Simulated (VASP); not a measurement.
**SiNi: single point with PBEsol**

SiNi:

```xyz
8
Lattice="4.5037 0.0000 0.0000 0.0000 4.5037 0.0000 0.0000 0.0000 4.5037" Properties=species:S:1:pos:R:3 pbc="T T T"
Ni    0.6733    0.6733    0.6733
Ni    2.9252    1.5785    3.8304
Ni    3.8304    2.9252    1.5785
Ni    1.5785    3.8304    2.9252
Si    3.8139    3.8139    3.8139
Si    1.5620    2.9417    0.6898
Si    0.6898    1.5620    2.9417
Si    2.9417    0.6898    1.5620
```

| Property | Result |
| --- | --- |
| Program | VASP 6.6.1 |
| Task | single point |
| Functional | PBEsol |
| Potentials or basis | VASP PAW PBE potentials, release 64 (Ni_sv_GW, Si) |
| Cutoff | 690 eV |
| k mesh | 5 × 5 × 5 |
| Occupations | fermi-dirac, width 0.05 eV |
| Spin | collinear spin, ferromagnetic start |
| Starting moments | [1.25, 1.25, 1.25, 1.25, 0.0, 0.0, 0.0, 0.0] μB |
| Fixed moment | 5 μB |

```
Pressure                                              : 5.0 GPa
Largest force                                         : 0.193 eV/Å
Net moment                                            : 5.00 μB per cell
Site moments                                          : Ni +0.84; Si +0.19 μB
Valence electrons inside the program's atomic spheres : Ni 16.45; Si 1.61
```

Forces in eV/Å, atoms in the order of the input:
```
Ni  -0.111 -0.111 -0.111
Ni  -0.111  0.111  0.111
Ni   0.111 -0.111  0.111
Ni   0.111  0.111 -0.111
Si  -0.070 -0.070 -0.070
Si  -0.070  0.070  0.070
Si   0.070 -0.070  0.070
Si   0.070  0.070 -0.070
```

It took 7.1 min on 1 thread of Intel(R) Xeon(R) Platinum 8259CL CPU @ 2.50GHz (Skylake/Cascade Lake), with other jobs on the host, peak memory 0.36 GiB.

Caveat: the cell stands under pressure; the PAW data sets were made with another functional, which shifts forces and pressure a little; the total moment is fixed, so each spin has its own Fermi level and the state may be an excited one.
